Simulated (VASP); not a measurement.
# Sr2AlN3 (P-1) in VASP: single point with r2SCAN

Aim: the single point of Sr2AlN3 with r2SCAN.

Program: VASP 6.6.1. These are calculated values, not measurements. Logs are shortened: lines on timing, memory, paths and dates and some standing lists are left out, and cuts for length are marked.

### 1 The cell of the first run

The typed cell holds 12 atoms: a = 5.680 Å, b = 5.913 Å, c = 6.614 Å, α = 72.72°, β = 68.02°, γ = 64.44°.

### 2 Single point, r2SCAN

Input file POSCAR:

```
Sr2AlN3
1.0
    5.6797690000      0.0000000000      0.0000000000
    2.5517790000      5.3345810000      0.0000000000
    2.4753380000      0.9940460000      6.0523810000
Sr Al N
4 2 6
Direct
    0.3431200000      0.0543600000      0.8048800000
    0.6568800000      0.9456400000      0.1951200000
    0.0839800000      0.6841600000      0.6707600000
    0.9160200000      0.3158400000      0.3292400000
    0.3598600000      0.5581800000      0.1836800000
    0.6401400000      0.4418200000      0.8163200000
    0.1290000000      0.8568000000      0.2391000000
    0.8710000000      0.1432000000      0.7609000000
    0.3090000000      0.4133000000      0.9924000000
    0.6910000000      0.5867000000      0.0076000000
    0.3997000000      0.3369000000      0.4122000000
    0.6003000000      0.6631000000      0.5878000000
```

Input file INCAR.step1:

```
PREC = Accurate ; ENCUT = 520
ISMEAR = 0 ; SIGMA = 0.0499
LREAL = False ; LASPH = True
NELM = 80 ; NBANDS = 50
GGA = PE ; ALGO = Normal
EDIFF = 1E-4 ; LWAVE = True
LCHARG = False
```

Input file INCAR.step2:

```
PREC = Accurate ; ENCUT = 520
EDIFF = 1E-6 ; ISMEAR = 0
SIGMA = 0.0499 ; LREAL = False
LASPH = True ; NELM = 80
ALGO = Normal ; ISIF = 2
LWAVE = False ; LCHARG = False
METAGGA = R2SCAN ; LMIXTAU = True
NBANDS = 50 ; ISTART = 1
```

Input file KPOINTS:

```
Automatic mesh
0
Gamma
  4 4 3
  0.5 0.5 0
```

Potentials or basis: VASP PAW PBE potentials, release 64 (Sr_sv, Al, N).

Command:

```
cat potpaw_PBE.64/Sr_sv/POTCAR potpaw_PBE.64/Al/POTCAR potpaw_PBE.64/N/POTCAR > POTCAR
cp INCAR.step1 INCAR
mpirun -np 1 vasp_std > vasp.out
cp INCAR.step2 INCAR
mpirun -np 1 vasp_std > vasp.out
```

OUTCAR:

```text
PREC = Accurate
   ENCUT = 520
   EDIFF = 1E-6
   ISMEAR = 0
   LREAL = False
   LASPH = True
   NELM = 80
   ISIF = 2
   METAGGA = R2SCAN
   ISTART = 1

 ion  position               nearest neighbor table
   1  0.343  0.054  0.805-   8 2.61  11 2.63  12 2.65   9 2.67   7 2.78  10 2.90   8 3.16   5 3.24
                             6 3.26   3 3.33   6 3.41   2 3.42   3 3.56   6 3.63   3 3.70   4 3.74
   2  0.657  0.946  0.195-   7 2.61  12 2.63  11 2.65  10 2.67   8 2.78   9 2.90   7 3.16   6 3.24
                             5 3.26   4 3.33   5 3.41   1 3.42   4 3.56   5 3.63   4 3.70   3 3.74
   3  0.084  0.684  0.671-   8 2.60  10 2.63   9 2.64  11 2.64   7 2.68  12 2.73  12 3.05   6 3.13
                             5 3.17   6 3.24   1 3.33   1 3.56   4 3.67   1 3.70   2 3.74   5 4.00
   4  0.916  0.316  0.329-   7 2.60   9 2.63  10 2.64  12 2.64   8 2.68  11 2.73  11 3.05   5 3.13
                             6 3.17   5 3.24   2 3.33   2 3.56   3 3.67   2 3.70   1 3.74   6 4.00
   5  0.360  0.558  0.184-  11 1.70   7 1.73  10 1.85   9 1.88   6 2.46   4 3.13   3 3.17   1 3.24
                             4 3.24   2 3.26   2 3.41   2 3.63   3 4.00
   6  0.640  0.442  0.816-  12 1.70   8 1.73   9 1.85  10 1.88   5 2.46   3 3.13   4 3.17   2 3.24
                             3 3.24   1 3.26   1 3.41   1 3.63   4 4.00
   7  0.129  0.857  0.239-   5 1.73   4 2.60   2 2.61   3 2.68   1 2.78   2 3.16
   8  0.871  0.143  0.761-   6 1.73   3 2.60   1 2.61   4 2.68   2 2.78   1 3.16
   9  0.309  0.413  0.992-   6 1.85   5 1.88   4 2.63   3 2.64   1 2.67   2 2.90
  10  0.691  0.587  0.008-   5 1.85   6 1.88   3 2.63   4 2.64   2 2.67   1 2.90
  11  0.400  0.337  0.412-   5 1.70   1 2.63   3 2.64   2 2.65   4 2.73   4 3.05
  12  0.600  0.663  0.588-   6 1.70   2 2.63   4 2.64   1 2.65   3 2.73   3 3.05

  Warning from LATTYP: Got some problem with cell dimensions!
  Tried to take original basis but could not verify dimensions!
  LATTYP: Found a triclinic cell.
 ALAT       =    13.8318561043
 B/A-ratio  =     1.0771567371
 C/A-ratio  =     0.8884264016
 COS(alpha) =     0.0025287975
 COS(beta)  =     0.4591186248
 COS(gamma) =     0.8865769790

  Lattice vectors:

 A1 = ( -10.7068860000,  -6.3286270000,  -6.0523810000)
 A2 = ( -13.9113170000,  -5.3345810000,   0.0000000000)
 A3 = (   0.7290930000,  -1.9880920000, -12.1047620000)

Analysis of symmetry for initial positions (statically):
=====================================================================
 Subroutine PRICEL returns:
 Original cell was already a primitive cell.

 Routine SETGRP: Setting up the symmetry group for a
 triclinic supercell.

 Subroutine GETGRP returns: Found  2 space group operations
 (whereof  2 operations were pure point group operations)
 out of a pool of  2 trial point group operations.

The static configuration has the point symmetry S_2 .

Analysis of symmetry for dynamics (positions and initial velocities):
=====================================================================
 Subroutine PRICEL returns:
 Original cell was already a primitive cell.

 Routine SETGRP: Setting up the symmetry group for a
 triclinic supercell.

 Subroutine GETGRP returns: Found  2 space group operations
 (whereof  2 operations were pure point group operations)
 out of a pool of  2 trial point group operations.

The dynamic configuration has the point symmetry S_2 .

 Subroutine INISYM returns: Found  2 space group operations
 (whereof  2 operations are pure point group operations),
 and found     1 'primitive' translations

----------------------------------------------------------------------------------------

                                     Primitive cell

  volume of cell :     183.3822

  direct lattice vectors                    reciprocal lattice vectors
     5.679769000  0.000000000  0.000000000     0.176063498 -0.084219386 -0.058175241
     2.551779000  5.334581000  0.000000000     0.000000000  0.187456147 -0.030787889
     2.475338000  0.994046000  6.052381000     0.000000000  0.000000000  0.165224232

  length of vectors
     5.679769000  5.913487170  6.614131949     0.203655639  0.189967632  0.165224232

  position of ions in fractional coordinates (direct lattice)
     0.343120000  0.054360000  0.804880000
     0.656880000  0.945640000  0.195120000
     0.083980000  0.684160000  0.670760000
     0.916020000  0.315840000  0.329240000
     0.359860000  0.558180000  0.183680000
     0.640140000  0.441820000  0.816320000
     0.129000000  0.856800000  0.239100000
     0.871000000  0.143200000  0.760900000
     0.309000000  0.413300000  0.992400000
     0.691000000  0.586700000  0.007600000
     0.399700000  0.336900000  0.412200000
     0.600300000  0.663100000  0.587800000

  ion indices of the primitive-cell ions
   primitive index   ion index
                 1           1
                 2           2
                 3           3
                 4           4
                 5           5
                 6           6
                 7           7
                 8           8
                 9           9
                10          10
                11          11
                12          12

----------------------------------------------------------------------------------------

 KPOINTS: Automatic mesh

Automatic generation of k-mesh.
 Grid dimensions read from file:
 generate k-points for:    4    4    3

 Generating k-lattice:

  Cartesian coordinates                     Fractional coordinates (reciprocal lattice)
     0.044015875 -0.021054847 -0.014543810     0.250000000  0.000000000  0.000000000
     0.000000000  0.046864037 -0.007696972     0.000000000  0.250000000 -0.000000000
     0.000000000  0.000000000  0.055074744     0.000000000  0.000000000  0.333333333

  Length of vectors
     0.050913910  0.047491908  0.055074744

  Shift w.r.t. Gamma in fractional coordinates (k-lattice)
     0.500000000  0.500000000  0.000000000

 Subroutine IBZKPT returns following result:
 ===========================================

 Found     24 irreducible k-points:

 Following reciprocal coordinates:
            Coordinates               Weight
  0.125000  0.125000  0.000000      2.000000
  0.375000  0.125000 -0.000000      2.000000
 -0.375000  0.125000  0.000000      2.000000
 -0.125000  0.125000  0.000000      2.000000
  0.125000  0.375000  0.000000      2.000000
  0.375000  0.375000  0.000000      2.000000
[... 16 lines left out ...]
 -0.375000 -0.125000  0.333333      2.000000
 -0.125000 -0.125000  0.333333      2.000000
   k-points           NKPTS =     24   k-points in BZ     NKDIM =     24   number of bands    NBANDS=     50
   number of dos      NEDOS =    301   number of ions     NIONS =     12
   total plane-waves  NPLWV = 100800
   dimension x,y,z NGX =    42 NGY =   48 NGZ =   50
   dimension x,y,z NGXF=    84 NGYF=   96 NGZF=  100
   ions per type =               4   2   6
   NGX,Y,Z   is equivalent  to a cutoff of  12.29, 13.49, 12.57 a.u.
   NGXF,Y,Z  is equivalent  to a cutoff of  24.59, 26.99, 25.13 a.u.
 SYSTEM =  unknown system
   PREC   = accura    normal or accurate (medium, high low for compatibility)
   ISTART =      1    job   : 0-new  1-cont  2-samecut
   ICHARG =      0    charge: 1-file 2-atom 10-const
   ISPIN  =      1    spin polarized calculation?
   LNONCOLLINEAR =      F non collinear calculations
   LSORBIT =      F    spin-orbit coupling
   LASPH  =      T    aspherical Exc in radial PAW
   ENCUT  =  520.0 eV  38.22 Ry    6.18 a.u.  10.56 11.00 12.30*2*pi/ulx,y,z
   NELM   =     80;   NELMIN=  2; NELMDL=  0     # of ELM steps
   EDIFF  = 0.1E-05   stopping-criterion for ELM
   LREAL  =      F    real-space projection
   EDIFFG = 0.1E-04   stopping-criterion for IOM
   NSW    =      0    number of steps for IOM
   IBRION =     -1    ionic relax: 0-MD 1-quasi-New 2-CG
   NFREE  =      0    steps in history (QN), initial steepest desc. (CG)
   ISIF   =      2    stress and relaxation
   ISYM   =      2    0-nonsym 1-usesym 2-fastsym
   POTIM  = 0.5000    time-step for ionic-motion
   TEBEG  =    0.0;   TEEND  =   0.0 temperature during run
   PSTRESS=    0.0 pullay stress
   NELECT =      76.0000    total number of electrons
   NUPDOWN=      -1.0000    fix difference up-down
   EMIN   =  10.00;   EMAX   =-10.00  energy-range for DOS
   EFERMI =   0.00;   METHOD = LEGACY
   ISMEAR =     0;   SIGMA  =   0.05  broadening in eV -4-tet -1-fermi 0-gaus
   EFERMI_NEDOS =   21; number of points for ismear=-14 and -15
   IALGO  =     38    algorithm
   IMIX   =      4    mixing-type and parameters
     AMIX     =   0.40;   BMIX     =  1.00
     AMIX_MAG =   1.60;   BMIX_MAG =  1.00
  volume/ion in A,a.u.               =      15.28       103.13
  Fermi-wavevector in a.u.,A,eV,Ry     =   1.220563  2.306530 20.269614  1.489775
  Thomas-Fermi vector in A             =   2.355776
   LORBIT       =      0    0 simple, 1 ext, 2 COOP (PROOUT), +10 PAW based schemes
   METAGGA = R2SCAN    functional components
   LHFCALC =     F    Hartree Fock is set to
   AEXX    =    0.0000 exact exchange contribution
   IVDW    =     0    specifies the selected vdW correction
   LEPSILON=     F    determine dielectric tensor
   LRPA    =     F    only Hartree local field effects (RPA)
 non-spin polarized calculation
 Gauss-broadening in eV      SIGMA  =   0.05
  energy-cutoff  :      520.00
  volume of cell :      183.38
 maximum number of plane-waves:      4961
 NGX is ok and might be reduce to    42

 number of electron      76.0000001 magnetization

 Free energy of the ion-electron system (eV)
  ---------------------------------------------------
  ext. energy  EPLUGINS =         0.00000000
  ---------------------------------------------------
  free energy    TOTEN  =      -135.64096076 eV

  energy without entropy =     -135.62470676  energy(sigma->0) =     -135.63283376

 E-fermi :   2.9281     XC(G=0): -10.7309

 val. band max:        2.9233917124   @ k =  -0.1250   0.3750   0.3333
 cond. band min:       2.9296171854   @ k =   0.1250   0.1250   0.3333
 fundamental gap:      0.0062254729
 Fermi energy:         2.9280891773

 k-point     1 :       0.1250    0.1250    0.0000
  band No.  band energies     occupation
      1     -31.5725      2.00000
      2     -31.5109      2.00000
      3     -31.2241      2.00000
      4     -31.1997      2.00000
      5     -13.6046      2.00000
      6     -13.5725      2.00000
[... 42 lines left out ...]
     49      10.0509      0.00000
     50      10.4935      0.00000

 k-point     2 :       0.3750    0.1250   -0.0000
  band No.  band energies     occupation
      1     -31.5623      2.00000
      2     -31.5162      2.00000
      3     -31.2255      2.00000
      4     -31.2029      2.00000
      5     -13.7189      2.00000
      6     -13.6151      2.00000
[... 42 lines left out ...]
     49      10.3154      0.00000
     50      10.4560      0.00000

 k-point     3 :      -0.3750    0.1250    0.0000
  band No.  band energies     occupation
      1     -31.5592      2.00000
      2     -31.5168      2.00000
      3     -31.2253      2.00000
      4     -31.2057      2.00000
      5     -13.7823      2.00000
      6     -13.5503      2.00000
[... 1102 lines left out ...]
     49      10.4217      0.00000
     50      10.5405      0.00000

 k-point    24 :      -0.1250   -0.1250    0.3333
  band No.  band energies     occupation
      1     -31.5623      2.00000
      2     -31.5205      2.00000
      3     -31.2233      2.00000
      4     -31.2012      2.00000
      5     -13.6390      2.00000
      6     -13.4659      2.00000
[... 42 lines left out ...]
     49      10.2548      0.00000
     50      10.5174      0.00000

------------------------ aborting loop because EDIFF is reached ----------------------------------------

  FORCE on cell =-STRESS in cart. coord.  units (eV):
  Direction    XX          YY          ZZ          XY          YZ          ZX
  --------------------------------------------------------------------------------------
  -------------------------------------------------------------------------------------
  Total        4.6825085     18.7883291     12.2305278     -3.7542560     -4.2510818      0.1884725
  in kB       40.9102287    164.1502295    106.8559074    -32.8002549    -37.1409319      1.6466505
  external PRESSURE =     103.9721219 kB  Pullay stress =       0.0000000 kB

 VOLUME and BASIS-vectors are now :
 -----------------------------------------------------------------------------
  energy-cutoff  :      520.00
  volume of cell :      183.38
      direct lattice vectors                 reciprocal lattice vectors
     5.679769000  0.000000000  0.000000000     0.176063498 -0.084219386 -0.058175241
     2.551779000  5.334581000  0.000000000     0.000000000  0.187456147 -0.030787889
     2.475338000  0.994046000  6.052381000     0.000000000  0.000000000  0.165224232

 POSITION                                       TOTAL-FORCE (eV/Angst)
 -----------------------------------------------------------------------------------
      4.07991      1.09008      4.87144        -0.186416      0.067706     -0.372807
      6.62698      5.23855      1.18094         0.186416     -0.067706      0.372807
      3.88317      4.31647      4.05970        -0.088460      0.314345     -0.217473
      6.82372      2.01215      1.99269         0.088460     -0.314345      0.217473
      3.92294      3.16024      1.11170        -0.197555      0.383476     -2.061768
      6.78394      3.16838      4.94068         0.197555     -0.383476      2.061768
      3.51091      4.80835      1.44712        -0.556002      2.584659      0.223327
      7.19598      1.52028      4.60526         0.556002     -2.584659     -0.223327
      5.26622      3.19127      6.00638        -0.434719     -0.347256      0.445597
      5.44066      3.13735      0.04600         0.434719      0.347256     -0.445597
      4.15023      2.20697      2.49479         0.439654     -2.301086      2.939943
      6.55665      4.12166      3.55759        -0.439654      2.301086     -2.939943
 -----------------------------------------------------------------------------------
    total drift:                                0.000000     -0.000000     -0.000000

  FREE ENERGIE OF THE ION-ELECTRON SYSTEM (eV)
  ---------------------------------------------------
  free  energy   TOTEN  =      -135.6409607595 eV

  energy  without entropy=     -135.6247067592  energy(sigma->0) =     -135.63283376
```

It took 18 min on 1 thread of Intel Xeon (Emerald Rapids), shared host; peak memory 0.46 GiB.

What came out:

- Free energy: -135.6410 eV
- Pressure: 10.4 GPa
- Largest force: 3.759 eV/Å
- Band gap on the k mesh: zero (bands 38 and 39 overlap by 0.17 eV)

Forces in eV/Å, atoms in the order of the input:
```
Sr  -0.186  0.068 -0.373
Sr   0.186 -0.068  0.373
Sr  -0.088  0.314 -0.217
Sr   0.088 -0.314  0.217
Al  -0.198  0.383 -2.062
Al   0.198 -0.383  2.062
N   -0.556  2.585  0.223
N    0.556 -2.585 -0.223
N   -0.435 -0.347  0.446
N    0.435  0.347 -0.446
N    0.440 -2.301  2.940
N   -0.440  2.301 -2.940
```

Caveat: the stress differs along the axes, from 4 to 16 GPa; the PAW data sets were made with another functional, which shifts forces and pressure a little.
